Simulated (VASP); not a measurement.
# Dy3Be2Se (P6/mmm) in VASP: notebook

The runs below take Dy3Be2Se through single point, with PBE.

All numbers are computed with VASP 6.6.1; they aren't measurements. Logs are shortened: lines on timing, memory, paths and dates and some standing lists are left out, and cuts for length are marked.

## (1) The cell of the first run

The structure is hexagonal, space group P6/mmm (No. 191). The conventional cell has a = 5.042 Å, b = 5.042 Å, c = 5.653 Å, α = 90.00°, β = 90.00°, γ = 120.00°. Within 3.7 Å of Dy (site symmetry -6m2) lie 2 Be at 2.83 Å and 3 Dy at 2.91 Å and 3 Se at 2.91 Å. Within 3.7 Å of Dy (site symmetry 6/mmm) lie 2 Se at 2.83 Å and 6 Be at 2.91 Å. Be (site symmetry -6m2) has 5 Dy at 2.83 to 2.91 Å and 3 Be at 2.91 Å within 3.7 Å. Within 3.7 Å of Se (site symmetry 6/mmm) lie 8 Dy at 2.83 to 2.91 Å.

The cell was generated, and may not be a known phase.

## (2) Single point, PBE

Input file INCAR:

```
ALGO     = Normal         # electronic algorithm
EDIFF    = 1E-6           # SCF threshold, eV
ENCUT    = 600            # plane-wave cutoff, eV
GGA      = PE             # functional
GGA_COMPAT= False        
ISIF     = 2              # what is computed and relaxed
ISMEAR   = 0              # smearing method
LASPH    = True           # aspherical terms in the spheres
LCHARG   = False          # write CHGCAR
LMAXMIX  = 6              # l up to which the mixer works
LREAL    = False          # projectors in reciprocal space
LWAVE    = False          # write WAVECAR
NBANDS   = 28             # bands
NELM     = 200            # most SCF steps
PREC     = Accurate       # precision mode
SIGMA    = 0.1            # smearing width, eV
```

Input file KPOINTS:

```
k-points
0
Gamma
  6 6 2
```

Input file POSCAR:

```
Dy3Be2Se
1.0
    5.0419570057     -0.0000000032      0.0000000000
   -2.5209785001      4.3664628534      0.0000000000
    0.0000000000      0.0000000000      5.6533236203
Dy Be Se
3 2 1
Direct
    0.3333333333      0.6666666667      0.5000000000
    0.6666666667      0.3333333333      0.5000000000
    0.0000000000      0.0000000000      0.0000000000
    0.3333333333      0.6666666667      0.0000000000
    0.6666666667      0.3333333333      0.0000000000
    0.0000000000      0.0000000000      0.5000000000
```

Potentials or basis: VASP PAW PBE potentials, release 64 (Dy_3, Be, Se), 4f in core.

Launch:

```console
$ cat potpaw_PBE.64/Dy_3/POTCAR potpaw_PBE.64/Be/POTCAR potpaw_PBE.64/Se/POTCAR > POTCAR
$ mpirun -np 1 vasp_std > vasp.out
```

OUTCAR:

```text
EDIFF = 1E-6
   ENCUT = 600
   GGA = PE
   ISIF = 2
   ISMEAR = 0
   LASPH = True
   LREAL = False
   NELM = 200
   PREC = Accurate

 ion  position               nearest neighbor table
   1  0.333  0.667  0.500-   4 2.83   4 2.83   2 2.91   6 2.91   2 2.91   6 2.91   6 2.91   2 2.91

   2  0.667  0.333  0.500-   5 2.83   5 2.83   1 2.91   6 2.91   1 2.91   6 2.91   6 2.91   1 2.91

   3  0.000  0.000  0.000-   6 2.83   6 2.83   4 2.91   5 2.91   5 2.91   4 2.91   5 2.91   4 2.91

   4  0.333  0.667  0.000-   1 2.83   1 2.83   3 2.91   3 2.91   3 2.91
   5  0.667  0.333  0.000-   2 2.83   2 2.83   3 2.91   3 2.91   3 2.91
   6  0.000  0.000  0.500-   3 2.83   3 2.83   1 2.91   2 2.91   2 2.91   1 2.91   2 2.91   1 2.91

  LATTYP: Found a hexagonal cell.
 ALAT       =     5.0419570057
 C/A-ratio  =     1.1212558167

  Lattice vectors:

 A1 = (   5.0419570057,  -0.0000000032,   0.0000000000)
 A2 = (  -2.5209785001,   4.3664628534,   0.0000000000)
 A3 = (   0.0000000000,   0.0000000000,   5.6533236203)

Analysis of symmetry for initial positions (statically):
=====================================================================
 Subroutine PRICEL returns:
 Original cell was already a primitive cell.

 Routine SETGRP: Setting up the symmetry group for a
 hexagonal supercell.

 Subroutine GETGRP returns: Found 24 space group operations
 (whereof 24 operations were pure point group operations)
 out of a pool of 24 trial point group operations.

The static configuration has the point symmetry D_6h.

Analysis of symmetry for dynamics (positions and initial velocities):
=====================================================================
 Subroutine PRICEL returns:
 Original cell was already a primitive cell.

 Routine SETGRP: Setting up the symmetry group for a
 hexagonal supercell.

 Subroutine GETGRP returns: Found 24 space group operations
 (whereof 24 operations were pure point group operations)
 out of a pool of 24 trial point group operations.

The dynamic configuration has the point symmetry D_6h.

 Subroutine INISYM returns: Found 24 space group operations
 (whereof 24 operations are pure point group operations),
 and found     1 'primitive' translations

----------------------------------------------------------------------------------------
[... 89 lines left out ...]
   NELM   =    200;   NELMIN=  2; NELMDL= -5     # of ELM steps
   EDIFF  = 0.1E-05   stopping-criterion for ELM
   LREAL  =      F    real-space projection
   EDIFFG = 0.1E-04   stopping-criterion for IOM
   NSW    =      0    number of steps for IOM
   IBRION =     -1    ionic relax: 0-MD 1-quasi-New 2-CG
   NFREE  =      0    steps in history (QN), initial steepest desc. (CG)
   ISIF   =      2    stress and relaxation
   ISYM   =      2    0-nonsym 1-usesym 2-fastsym
   POTIM  = 0.5000    time-step for ionic-motion
   TEBEG  =    0.0;   TEEND  =   0.0 temperature during run
   PSTRESS=    0.0 pullay stress
   NELECT =      37.0000    total number of electrons
   NUPDOWN=      -1.0000    fix difference up-down
   EMIN   =  10.00;   EMAX   =-10.00  energy-range for DOS
   EFERMI =   0.00;   METHOD = LEGACY
   ISMEAR =     0;   SIGMA  =   0.10  broadening in eV -4-tet -1-fermi 0-gaus
   EFERMI_NEDOS =   21; number of points for ismear=-14 and -15
   IALGO  =     38    algorithm
   IMIX   =      4    mixing-type and parameters
     AMIX     =   0.40;   BMIX     =  1.00
     AMIX_MAG =   1.60;   BMIX_MAG =  1.00
  volume/ion in A,a.u.               =      20.74       139.98
  Fermi-wavevector in a.u.,A,eV,Ry     =   1.092608  2.064730 16.242538  1.193793
  Thomas-Fermi vector in A             =   2.228877
   LORBIT       =      0    0 simple, 1 ext, 2 COOP (PROOUT), +10 PAW based schemes
   GGA     = PE    functional components
   LHFCALC =     F    Hartree Fock is set to
   AEXX    =    0.0000 exact exchange contribution
   IVDW    =     0    specifies the selected vdW correction
   LEPSILON=     F    determine dielectric tensor
   LRPA    =     F    only Hartree local field effects (RPA)
 non-spin polarized calculation
 Gauss-broadening in eV      SIGMA  =   0.10
  energy-cutoff  :      600.00
  volume of cell :      124.46
 maximum number of plane-waves:      4206
   NGX = 21   NGY = 21   NGZ = 23

 number of electron      37.0000002 magnetization

 Free energy of the ion-electron system (eV)
  ---------------------------------------------------
  ext. energy  EPLUGINS =         0.00000000
  ---------------------------------------------------
  free energy    TOTEN  =       -25.26103362 eV

  energy without entropy =      -25.24806263  energy(sigma->0) =      -25.25454812

 E-fermi :   4.6524     XC(G=0): -10.2657

 val. band max:        4.5700575057   @ k =   0.3333   0.1667   0.5000
 cond. band min:       4.6674836586   @ k =   0.3333  -0.0000   0.0000
 fundamental gap:      0.0974261529
 Fermi energy:         4.6523546070

 k-point     1 :       0.0000    0.0000    0.0000
  band No.  band energies     occupation
      1     -19.6690      2.00000
      2     -19.6690      2.00000
      3     -19.1092      2.00000
      4     -18.9742      2.00000
      5     -18.9742      2.00000
      6     -18.8250      2.00000
[... 423 lines left out ...]
     27       8.1908      0.00000
     28       8.1908      0.00000

------------------------ aborting loop because EDIFF is reached ----------------------------------------

  FORCE on cell =-STRESS in cart. coord.  units (eV):
  Direction    XX          YY          ZZ          XY          YZ          ZX
  --------------------------------------------------------------------------------------
  -------------------------------------------------------------------------------------
  Total        0.3981525      0.3981525      0.2370779     -0.0000000      0.0000000     -0.0000000
  in kB        5.1253947      5.1253947      3.0518904     -0.0000000      0.0000000     -0.0000000
  external PRESSURE =       4.4342266 kB  Pullay stress =       0.0000000 kB

 VOLUME and BASIS-vectors are now :
 -----------------------------------------------------------------------------
  energy-cutoff  :      600.00
  volume of cell :      124.46
      direct lattice vectors                 reciprocal lattice vectors
     5.041957006 -0.000000003  0.000000000     0.198335686  0.114509161  0.000000000
    -2.520978500  4.366462853  0.000000000     0.000000000  0.229018323  0.000000000
     0.000000000  0.000000000  5.653323620     0.000000000  0.000000000  0.176887096

 POSITION                                       TOTAL-FORCE (eV/Angst)
 -----------------------------------------------------------------------------------
      0.00000      2.91098      2.82666        -0.000000      0.000000      0.000000
      2.52098      1.45549      2.82666         0.000000     -0.000000     -0.000000
      0.00000      0.00000      0.00000        -0.000000     -0.000000     -0.000000
      0.00000      2.91098      0.00000        -0.000000      0.000000     -0.000000
      2.52098      1.45549      0.00000        -0.000000     -0.000000     -0.000000
      0.00000      0.00000      2.82666        -0.000000     -0.000000     -0.000000
 -----------------------------------------------------------------------------------
    total drift:                                0.000000      0.000000      0.000000

  FREE ENERGIE OF THE ION-ELECTRON SYSTEM (eV)
  ---------------------------------------------------
  free  energy   TOTEN  =       -25.2610336200 eV

  energy  without entropy=      -25.2480626266  energy(sigma->0) =      -25.25454812
```

OSZICAR:

```text
N       E                     dE             d eps       ncg     rms          rms(c)
DAV:   1     0.215027455975E+03    0.21503E+03   -0.17384E+04   800   0.131E+03
DAV:   2    -0.204607776305E+01   -0.21707E+03   -0.21052E+03   784   0.401E+02
DAV:   3    -0.240076803304E+02   -0.21962E+02   -0.20971E+02  1108   0.737E+01
DAV:   4    -0.253388119785E+02   -0.13311E+01   -0.13065E+01  1056   0.177E+01
DAV:   5    -0.253768527429E+02   -0.38041E-01   -0.37917E-01  1048   0.308E+00    0.355E+01
DAV:   6    -0.252415697897E+02    0.13528E+00   -0.42660E-01  1120   0.263E+00    0.212E+01
DAV:   7    -0.252710159032E+02   -0.29446E-01   -0.33930E-01  1136   0.295E+00    0.123E+00
DAV:   8    -0.252610079259E+02    0.10008E-01   -0.66908E-02  1072   0.113E+00    0.242E-01
DAV:   9    -0.252610568510E+02   -0.48925E-04   -0.37405E-03   996   0.306E-01    0.103E-01
DAV:  10    -0.252610361150E+02    0.20736E-04   -0.23817E-04   992   0.827E-02    0.449E-02
DAV:  11    -0.252610340024E+02    0.21126E-05   -0.28952E-05  1024   0.241E-02    0.157E-02
DAV:  12    -0.252610336200E+02    0.38237E-06   -0.43548E-06  1020   0.112E-02
   1 F= -.25261034E+02 E0= -.25254548E+02  d E =-.129710E-01
```

It took 30 s on 1 thread of Intel Xeon 6975P-C (Granite Rapids), shared host; peak memory 0.29 GiB.

Results:

```yaml
Free_energy: -25.2610 eV
Pressure: 0.4 GPa
Band_gap_on_the_k_mesh: zero (an odd number of electrons rules out a gap without spin polarisation)
```

Levels at points of the mesh, in eV from the Fermi level:
| k point | band 14 | band 15 | band 16 | band 17 | band 18 | band 19 | band 20 | band 21 | band 22 | band 23 |
| --- | --- | --- | --- | --- | --- | --- | --- | --- | --- | --- |
| (0.00, 0.00, 0.00) | -4.16 | -1.61 | -1.61 | -0.25 | 0.02 | 0.21 | 0.21 | 0.34 | 0.34 | 0.41 |
| (0.50, 0.00, 0.00) | -4.16 | -3.68 | -1.40 | -1.34 | -1.04 | -0.53 | 0.06 | 0.91 | 1.10 | 1.60 |
| (0.00, 0.00, 0.50) | -4.23 | -2.62 | -2.22 | -2.22 | 0.29 | 0.87 | 1.23 | 1.23 | 1.40 | 1.83 |
| (0.50, 0.00, 0.50) | -3.62 | -3.34 | -1.97 | -1.55 | -1.44 | -0.16 | 0.12 | 0.80 | 1.08 | 2.52 |

Caveat: the k points lie up to 0.56 Å⁻¹ apart, too coarse for converged energies and pressures of a metal; spin-orbit coupling is left out, which moves the levels of the heavy elements; the 4f electrons are frozen in the core, so they carry no moment and show no levels; the run has no spin polarisation. Spin polarisation is off, so any magnetic state and its effect on volume and gap are missing.

## (3) Single point, PBE

This run uses another cell than the first one, of 23.16 Å³/atom.

Input file INCAR:

```
  PREC = Accurate
  ENCUT = 600
  EDIFF = 1E-6
  ISMEAR = 0
  SIGMA = 0.1
  LREAL = False
  LASPH = True
  NELM = 200
  ALGO = Normal
  ISIF = 2
  LWAVE = False
  LCHARG = False
  GGA = PE
  NBANDS = 28
  GGA_COMPAT = False
  LMAXMIX = 6
```

Input file KPOINTS:

```
Automatic mesh
0
Gamma
  6 6 2
```

Input file POSCAR:

```
Dy3Be2Se
1.0
    4.5018356700      0.0000000000      0.0000000000
   -2.2509178300      3.8987040500      0.0000000000
    0.0000000000      0.0000000000      7.9166968100
Dy Be Se
3 2 1
Direct
    0.3333333300      0.6666666700      0.5000000000
    0.6666666700      0.3333333300      0.5000000000
    0.0000000000      0.0000000000      0.0000000000
    0.3333333300      0.6666666700      0.0000000000
    0.6666666700      0.3333333300      0.0000000000
    0.0000000000      0.0000000000      0.5000000000
```

Potentials or basis: VASP PAW PBE potentials, release 64 (Dy_3, Be, Se), 4f in core.

Launch:

```console
$ cat potpaw_PBE.64/Dy_3/POTCAR potpaw_PBE.64/Be/POTCAR potpaw_PBE.64/Se/POTCAR > POTCAR
$ mpirun -np 1 vasp_std > vasp.out
```

It took 35 s on 1 thread of Intel Xeon 6975P-C (Granite Rapids), shared host; peak memory 0.3 GiB.

Results (log left out):

```yaml
Free_energy: -19.2738 eV
Pressure: 14.4 GPa
Band_gap_on_the_k_mesh: zero (an odd number of electrons rules out a gap without spin polarisation)
```

Stress tensor (GPa, compression positive):
```
 27.35   0.00   0.00
  0.00  27.35   0.00
  0.00   0.00 -11.47
```

Levels at points of the mesh, in eV from the Fermi level:
| k point | band 14 | band 15 | band 16 | band 17 | band 18 | band 19 | band 20 | band 21 | band 22 | band 23 |
| --- | --- | --- | --- | --- | --- | --- | --- | --- | --- | --- |
| (0.00, 0.00, 0.00) | -4.28 | -1.43 | -1.43 | -0.78 | -0.28 | 0.16 | 0.16 | 2.18 | 2.18 | 2.32 |
| (0.50, 0.00, 0.00) | -3.48 | -2.70 | -1.14 | -1.09 | -1.04 | 0.73 | 1.05 | 1.35 | 1.41 | 1.93 |
| (0.00, 0.00, 0.50) | -3.94 | -2.16 | -1.47 | -1.47 | 0.25 | 0.25 | 2.05 | 2.16 | 2.72 | 2.72 |
| (0.50, 0.00, 0.50) | -3.29 | -2.64 | -1.27 | -1.19 | -1.09 | 0.73 | 0.94 | 1.30 | 1.78 | 2.03 |

Caveat: the k points lie up to 0.40 Å⁻¹ apart, too coarse for converged energies and pressures of a metal; spin-orbit coupling is left out, which moves the levels of the heavy elements; the 4f electrons are frozen in the core, so they carry no moment and show no levels; the run has no spin polarisation. Spin polarisation is off, so any magnetic state and its effect on volume and gap are missing.

## (4) Single point, PBE

This run uses another cell than the first one, of 20.86 Å³/atom.

Input file INCAR:

```
SYSTEM = Dy3Be2Se
  ALGO = Normal
  EDIFF = 1E-6
  ENCUT = 600
  GGA = PE
  GGA_COMPAT = .False.
  ISIF = 2
  ISMEAR = 0
  LASPH = .True.
  LCHARG = .False.
  LMAXMIX = 6
  LREAL = .False.
  LWAVE = .False.
  NBANDS = 28
  NELM = 200
  PREC = Accurate
  SIGMA = 0.1
```

Input file KPOINTS:

```
k-points
0
Gamma
  6 6 4
  0 0 0
```

Input file POSCAR:

```
Dy3Be2Se
1.0
    5.0551328692      0.0000000000      0.0000000000
   -2.5275664346      4.3778734842      0.0000000000
    0.0000000000      0.0000000000      5.6554065682
Dy Be Se
3 2 1
Direct
    0.3333333333      0.6666666667      0.5000000000
    0.6666666667      0.3333333333      0.5000000000
    0.0000000000      0.0000000000      0.0000000000
    0.3333333333      0.6666666667      0.0000000000
    0.6666666667      0.3333333333      0.0000000000
    0.0000000000      0.0000000000      0.5000000000
```

Potentials or basis: VASP PAW PBE potentials, release 64 (Dy_3, Be, Se), 4f in core.

Launch:

```console
$ cat potpaw_PBE.64/Dy_3/POTCAR potpaw_PBE.64/Be/POTCAR potpaw_PBE.64/Se/POTCAR > POTCAR
$ mpirun -np 1 vasp_std > vasp.out
```

OUTCAR:

```text
SYSTEM = Dy3Be2Se
   EDIFF = 1E-6
   ENCUT = 600
   GGA = PE
   ISIF = 2
   ISMEAR = 0
   LASPH = .True.
   LREAL = .False.
   NELM = 200
   PREC = Accurate

 ion  position               nearest neighbor table
   1  0.333  0.667  0.500-   4 2.83   4 2.83   2 2.92   6 2.92   2 2.92   6 2.92   6 2.92   2 2.92

   2  0.667  0.333  0.500-   5 2.83   5 2.83   1 2.92   1 2.92   6 2.92   6 2.92   6 2.92   1 2.92

   3  0.000  0.000  0.000-   6 2.83   6 2.83   4 2.92   5 2.92   4 2.92   5 2.92   5 2.92   4 2.92

   4  0.333  0.667  0.000-   1 2.83   1 2.83   3 2.92   3 2.92   3 2.92
   5  0.667  0.333  0.000-   2 2.83   2 2.83   3 2.92   3 2.92   3 2.92
[... 854 lines left out ...]
  Total        0.3124559      0.3124559      0.2334434      0.0000000      0.0000000      0.0000000
  in kB        3.9998129      3.9998129      2.9883575      0.0000000      0.0000000      0.0000000
  external PRESSURE =       3.6626611 kB  Pullay stress =       0.0000000 kB

 VOLUME and BASIS-vectors are now :
 -----------------------------------------------------------------------------
  energy-cutoff  :      600.00
  volume of cell :      125.16
      direct lattice vectors                 reciprocal lattice vectors
     5.055132869  0.000000000  0.000000000     0.197818737  0.114210701  0.000000000
    -2.527566435  4.377873484  0.000000000     0.000000000  0.228421402  0.000000000
     0.000000000  0.000000000  5.655406568     0.000000000  0.000000000  0.176821947

 POSITION                                       TOTAL-FORCE (eV/Angst)
 -----------------------------------------------------------------------------------
     -0.00000      2.91858      2.82770         0.000000     -0.000000      0.000000
      2.52757      1.45929      2.82770        -0.000000      0.000000      0.000000
      0.00000      0.00000      0.00000         0.000000      0.000000      0.000000
     -0.00000      2.91858      0.00000        -0.000000      0.000000     -0.000000
      2.52757      1.45929      0.00000         0.000000     -0.000000      0.000000
      0.00000      0.00000      2.82770         0.000000      0.000000      0.000000
 -----------------------------------------------------------------------------------
    total drift:                                0.000000      0.000000      0.000000

  FREE ENERGIE OF THE ION-ELECTRON SYSTEM (eV)
  ---------------------------------------------------
  free  energy   TOTEN  =       -25.1779693982 eV

  energy  without entropy=      -25.1649052758  energy(sigma->0) =      -25.17143734
```

OSZICAR:

```text
N       E                     dE             d eps       ncg     rms          rms(c)
DAV:   1     0.206327669185E+03    0.20633E+03   -0.16924E+04  1192   0.130E+03
DAV:   2    -0.274691821066E+01   -0.20907E+03   -0.20269E+03  1176   0.394E+02
DAV:   3    -0.243184133364E+02   -0.21571E+02   -0.20821E+02  1724   0.726E+01
DAV:   4    -0.252866369725E+02   -0.96822E+00   -0.95867E+00  1576   0.150E+01
DAV:   5    -0.253145063513E+02   -0.27869E-01   -0.27816E-01  1620   0.270E+00    0.351E+01
DAV:   6    -0.251552761914E+02    0.15923E+00   -0.47853E-01  1684   0.277E+00    0.211E+01
DAV:   7    -0.251914139580E+02   -0.36138E-01   -0.35841E-01  1740   0.311E+00    0.122E+00
DAV:   8    -0.251787787727E+02    0.12635E-01   -0.10393E-01  1624   0.148E+00    0.249E-01
DAV:   9    -0.251780683583E+02    0.71041E-03   -0.61352E-03  1560   0.419E-01    0.138E-01
DAV:  10    -0.251780100843E+02    0.58274E-04   -0.17550E-03  1700   0.195E-01    0.102E-01
DAV:  11    -0.251779755585E+02    0.34526E-04   -0.19279E-04  1600   0.785E-02    0.484E-02
DAV:  12    -0.251779695110E+02    0.60475E-05   -0.42928E-05  1740   0.326E-02    0.619E-03
DAV:  13    -0.251779693982E+02    0.11275E-06   -0.32290E-06  1268   0.954E-03
   1 F= -.25177969E+02 E0= -.25171437E+02  d E =-.130641E-01
```

stdout:

```text
POSCAR found type information on POSCAR DyBeSe
 POSCAR found :  3 types and       6 ions
 scaLAPACK will be used
 LDA part: xc-table for (Slater+PW92), standard interpolation
 POSCAR, INCAR and KPOINTS ok, starting setup
 FFT: planning ... GRIDC
 FFT: planning ... GRID_SOFT
 FFT: planning ... GRID
 WAVECAR not read
 entering main loop
```

It took 44 s on 1 thread of Intel Xeon 6975P-C (Granite Rapids), shared host; peak memory 0.32 GiB.

Results:

```yaml
Free_energy: -25.1780 eV
Pressure: 0.4 GPa
Band_gap_on_the_k_mesh: zero (an odd number of electrons rules out a gap without spin polarisation)
```

Caveat: spin-orbit coupling is left out, which moves the levels of the heavy elements; the 4f electrons are frozen in the core, so they carry no moment and show no levels; the run has no spin polarisation.

## (5) Summary

```csv
cell,k mesh,gap on the mesh (eV),pressure (GPa)
"a = 5.042, b = 5.042, c = 5.653 Å, angles 90.0, 90.0, 120.0°, 6 atoms",6 × 6 × 2,none,0.4
"a = 4.502, b = 4.502, c = 7.917 Å, angles 90.0, 90.0, 120.0°, 6 atoms",6 × 6 × 2,none,14.4
"a = 5.055, b = 5.055, c = 5.655 Å, angles 90.0, 90.0, 120.0°, 6 atoms",6 × 6 × 4,none,0.4
```

Alike in all rows: task single point; level PBE; potentials or basis VASP PAW PBE potentials, release 64 (Dy_3, Be, Se), 4f in core; no spin polarisation; cutoff (eV) 600; smearing gaussian 0.1 eV.

Caveats: some runs use coarse meshes; spin-orbit coupling is left out, which moves the levels of the heavy elements; the 4f electrons are frozen in the core, so they carry no moment and show no levels; the run has no spin polarisation.

Total energies depend on the potentials used, so only differences within one code and one set of settings carry meaning.

The gap in the log of VASP goes by the Fermi energy; the results here count the filled bands.